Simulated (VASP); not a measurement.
Write the native input for VASP 6.6.1 that does the following.

```yaml
Task: single point
Functional: PBE
Potentials_or_basis: VASP PAW PBE potentials, release 64 (B, N)
Cutoff: 600 eV
k_mesh: 12 × 12 × 6
Occupations: gaussian, width 0.05 eV
Spin: no spin polarisation
Dipole_correction: no
Further_INCAR_settings: ALGO = Normal; EDIFF = 1e-06; NBANDS = 16
```

The structure of BN lies in POSCAR:

```
BN
1.0
    2.5279428491      0.0000000000      0.0000000000
   -1.2639714246      2.1892627267      0.0000000000
    0.0000000000      0.0000000000      4.3141872663
B N
2 2
Direct
    0.6666666667      0.3333333333      0.9998064452
    0.3333333333      0.6666666667      0.4998064452
    0.6666666667      0.3333333333      0.5896868099
    0.3333333333      0.6666666667      0.0896868099
```

This cell differs from its parent crystal: atoms shifted along a free coordinate, c/a of the conventional cell at fixed volume 1.7066.

One way to write it, as run:

INCAR

```
ALGO = Normal ; EDIFF = 1E-6
ENCUT = 600 ; GGA = PE
GGA_COMPAT = False ; ISIF = 2
ISMEAR = 0 ; LASPH = True
LCHARG = False ; LREAL = False
LWAVE = False ; NBANDS = 16
NELM = 120 ; PREC = Accurate
SIGMA = 0.05
```

KPOINTS

```
k-points
0
Gamma
  12 12 6
```

Potentials or basis: VASP PAW PBE potentials, release 64 (B, N).

Launch:

```bash
$ cat potpaw_PBE.64/B/POTCAR potpaw_PBE.64/N/POTCAR > POTCAR
$ mpirun -np 1 vasp_std > vasp.out
```

It gave:

| Item | Value |
| --- | --- |
| Pressure | 9.6 GPa |
| Largest force | 1.976 eV/Å |
| Band gap on the k mesh | 5.05 eV (least direct gap 6.23 eV) |

Caveat: the stress differs along the axes, from 2 to 14 GPa; forces of over 1 eV/Å act on the atoms, so gaps and moduli don't describe the material at rest.

It took 33 s on 1 thread of Intel(R) Xeon(R) Processor (Emerald Rapids), with other jobs on the host, peak memory 0.15 GiB.
